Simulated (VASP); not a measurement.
Here is a VASP 6.6.1 calculation.

INCAR

```
PREC = Accurate ; ENCUT = 600
EDIFF = 1E-7 ; ISMEAR = 0
SIGMA = 0.1 ; LREAL = F
LASPH = T ; NELM = 150
ALGO = Normal ; ISIF = 3
LWAVE = F ; LCHARG = F
ISPIN = 2 ; MAGMOM = 2.81 2.81
LORBIT = 11 ; LMAXMIX = 4
GGA = PS ; IBRION = 2
NSW = 90 ; EDIFFG = -0.04
```

KPOINTS

```
Automatic mesh
0
Gamma
  8 8 4
```

POSCAR

```
Fe
1.0
    2.4153734936      0.0000000000      0.0000000000
    1.2012560615      2.3586740141      0.0000000000
    0.0072576999     -0.0001609533      4.2730867543
Fe
2
Direct
    0.8630046300      0.7705153400      0.7500009000
    0.1369953700      0.2294846600      0.2499990900
```

Potentials or basis: VASP PAW PBE potentials, release 64 (Fe).

Run with:

```sh
$ cat potpaw_PBE.64/Fe/POTCAR > POTCAR
$ mpirun -np 1 vasp_std > vasp.out
```

What does it give for the relaxed volume?

10.77 Å³/atom.

Predict the relaxed cell.

a = 2.410 Å, b = 2.410 Å, c = 3.937 Å, α = 90.01°, β = 89.99°, γ = 70.45°.

Final structure:
```xyz
2
Lattice="2.4004 -0.2098 -0.0074 1.0012 2.1921 -0.0021 0.0123 -0.0028 3.9365" Properties=species:S:1:pos:R:3 pbc="T T T"
Fe    2.5595    1.4833    2.9455
Fe    0.8544    0.4962    0.9815
```

Caveat: the k points lie up to 0.40 Å⁻¹ apart in the final cell; the PAW data sets were made with another functional, which shifts forces and pressure a little.

Timing: the PBEsol cell relaxation behind this (2 atoms in its input) needed 21 min (wall time) on one MPI rank of Intel Xeon 6975P-C (Granite Rapids). The host was shared, so the time is rough.
